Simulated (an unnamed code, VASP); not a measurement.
# Two plane-wave programs on GaO4

```
Ga O
1.0
    -2.39651    2.39651    2.39651
     2.39651   -2.39651    2.39651
     2.39651    2.39651   -2.39651
Ga O
1 4
Cartesian
  0.0000 0.0000 0.0000
  1.1983 1.1983 -1.1983
  -1.1983 1.1983 1.1983
  1.1983 1.1983 1.1983
  1.1983 -1.1983 1.1983
```

Change from the starting cell: species swapped into the NiHg4 type (Im-3m, No. 229).

Alike in both runs: functional PBE; k mesh 12 × 12 × 12; occupations gaussian, width 0.1 eV; collinear spin.

The unnamed code relaxed the structure, and its values are those at the end. VASP's run is a single point on that final structure, the one shown.

|  | VASP | unnamed code |
| --- | --- | --- |
| version | VASP 6.6.1 | unnamed code |
| potentials or method | VASP PAW PBE potentials, release 64 (Ga_d, O) | scalar-relativistic, plane waves, PAW |
| plane-wave cutoff (eV) | 520 | 420 |
| valence electrons in the cell | 37 | 37 |

The unnamed code gave:

```
gap on the k mesh at the Fermi level (eV)                     : none
pressure (GPa)                                                : 0.0
net moment per atom (μB)                                      : 0.98
size of the moment on the site where the two differ most (μB) : 1.16
```

Task: What did VASP give for the same quantities?

Result: gap on the k mesh at the Fermi level (eV): none; pressure (GPa): 0.5; net moment per atom (μB): 0.99; size of the moment on the site where the two differ most (μB): 1.07.

Site moments also hang on the region over which each program counts them. A gap of «none» marks a metal or a gap that the smearing closes.

Run times:

- unnamed code: 41 s of wall time on 1 thread of an Arm Neoverse V2, started by `dft run input.yaml --threads 1 --pin off --max-ram 2560MiB --backend cpu --events-out ev --progress --plain --runs-dir out`.

Each run was timed once on a host shared with other jobs, which can slow it. The unnamed code's time covers its whole relaxation, of 4 steps. The unnamed code was a development build. These times show the scale of the cost.
